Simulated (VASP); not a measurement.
# HgPtSeF3: relaxation of cell and atoms with PBE

HgPtSeF3:

```
Hg Pt Se F
1.0
     4.80491    0.00000    0.00000
     0.00000    4.80491    0.00000
     0.00000    0.00000    5.18309
Hg Pt Se F
1 1 1 3
Direct
  0.00000 0.00000 0.50000
  0.50000 0.50000 0.00000
  0.50000 0.50000 0.50000
  0.00000 0.50000 0.00000
  0.50000 0.00000 0.00000
  0.00000 0.00000 0.00000
```

The cell was generated, and may not be a known phase.

```yaml
Program: VASP 6.6.1
Task: relaxation of cell and atoms
Functional: PBE
Potentials_or_basis: VASP PAW PBE potentials, release 64 (Hg, Pt, Se, F)
Cutoff: 600 eV
k_mesh: 3 × 3 × 3
Occupations: gaussian, width 0.15 eV
Spin: no spin polarisation
Dipole_correction: no
Further_INCAR_settings: ALGO = Normal; EDIFF = 1e-07; IBRION = 2; EDIFFG = -0.08; NSW = 36; ISIF = 3
```

```json
{
  "Relaxed volume": "16.08 Å³/atom",
  "Relaxed cell": "a = 4.443 Å, b = 4.443 Å, c = 4.887 Å, α = 90.00°, β = 90.00°, γ = 90.00°",
  "Space group after relaxing (to 0.1 Å)": "P4/mmm (No. 123)",
  "Energy gained by relaxing": "157.3 meV/atom",
  "Ionic steps": "5",
  "Pressure after relaxing": "0.2 GPa",
  "Band gap on the k mesh": "zero (an odd number of electrons rules out a gap without spin polarisation)"
}
```

Stress tensor (GPa, compression positive):
```
0.09 0.00 0.00
0.00 0.09 0.00
0.00 0.00 0.29
```

Step by step:
```csv
step,energy change (eV),largest force (eV/Å),pressure (GPa),volume (Å³)
1,0.0000,0.0000,-10.62,119.66
2,-0.9113,0.0000,-0.60,98.20
3,-0.9119,0.0000,-0.22,97.77
4,-0.9375,0.0000,-0.09,97.04
5,-0.9441,0.0000,0.16,96.47
```

Final structure:
```xyz
6
Lattice="4.4430 0.0000 0.0000 0.0000 4.4430 0.0000 0.0000 0.0000 4.8867" Properties=species:S:1:pos:R:3 pbc="T T T"
Hg    0.0000    0.0000    2.4433
Pt    2.2215    2.2215    0.0000
Se    2.2215    2.2215    2.4433
F     0.0000    2.2215    0.0000
F     2.2215    0.0000    0.0000
F     0.0000    0.0000    0.0000
```

Levels at points of the mesh, in eV from the Fermi level:
```tsv
k point	band 22	band 23	band 24	band 25	band 26	band 27	band 28	band 29
(0.00, 0.00, 0.00)	-1.54	-1.54	-1.21	-0.68	-0.11	-0.11	2.60	7.49
```

It took 3.1 min on 1 thread of Intel Xeon 8481C (shared host), peak memory 0.27 GiB.

Caveat: the k points lie up to 0.47 Å⁻¹ apart in the final cell, too coarse for converged energies and pressures of a metal; the volume moved by over 15 % at a fixed basis, so the end points are rough; spin-orbit coupling is left out, which moves the levels of the heavy elements; an odd number of electrons without spin polarisation forces a metal; a magnetic or distorted state may lie lower.
